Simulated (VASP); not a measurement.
Set up this calculation in VASP 6.6.1, as the native input.

* Task: single point
* Functional: PBE
* Potentials or basis: VASP PAW PBE potentials, release 64 (Sn_d, Se)
* Cutoff: 520 eV
* k mesh: 4 × 4 × 1
* Occupations: gaussian, width 0.1 eV
* Spin: no spin polarisation
* Dipole correction: yes
* Further INCAR settings: ALGO = Normal; EDIFF = 1e-06; NBANDS = 35

The structure of SnSe2 lies in POSCAR:

```
SnSe2
1.0
    7.7350827545     -0.0347067412      0.0000000000
   -1.9487901029      3.3753559818      0.0000000000
    0.0000000000      0.0000000000     29.9369999200
Sn Se
2 4
Direct
    0.0001462755      0.0002136929      0.3006274920
    0.4999809720      0.0001904870      0.3006373408
    0.3325402156      0.3323946404      0.3537911407
    0.8326825599      0.3326535880      0.3537697660
    0.1673736164      0.6673041315      0.2474483601
    0.6672763607      0.6672434602      0.2475138599
```

These files were run (other wordings do the same):

INCAR

```
SYSTEM = SnSe2
PREC     = Accurate       ! precision mode
ENCUT    = 520            ! plane-wave cutoff, eV
EDIFF    = 1E-6           ! SCF threshold, eV
ISMEAR   = 0              ! smearing method
SIGMA    = 0.1            ! smearing width, eV
LREAL    = .FALSE.        ! projectors in reciprocal space
LASPH    = .TRUE.         ! aspherical terms in the spheres
NELM     = 60             ! most SCF steps
ALGO     = Normal         ! electronic algorithm
ISIF     = 2              ! what is computed and relaxed
LWAVE    = .FALSE.        ! write WAVECAR
LCHARG   = .TRUE.         ! write CHGCAR
LDIPOL   = .TRUE.       
IDIPOL   = 3            
DIPOL    = 0.5 0.5 0.301
GGA      = PE             ! functional
LELF     = .TRUE.         ! ELF
LVHAR    = .TRUE.       
LVACPOTAV= .TRUE.       
NBANDS   = 35             ! bands
```

KPOINTS

```
Automatic mesh
0
G
  4 4 1
  0 0 0
```

Potentials or basis: VASP PAW PBE potentials, release 64 (Sn_d, Se).

Run with:

```sh
$ cat potpaw_PBE.64/Sn_d/POTCAR potpaw_PBE.64/Se/POTCAR > POTCAR
$ mpirun -np 1 vasp_std > vasp.out
```

It gave:

```
Largest force          : 0.013 eV/Å
Band gap on the k mesh : 0.77 eV
```

Caveat: semilocal functionals underestimate gaps, and a narrow one can read as zero; spin-orbit coupling is left out, which moves the levels of the heavy elements.

Run time: 15 min on 1 thread of Intel(R) Xeon(R) Platinum 8259CL CPU @ 2.50GHz (Skylake/Cascade Lake), on a shared host, peak memory 0.9 GiB.
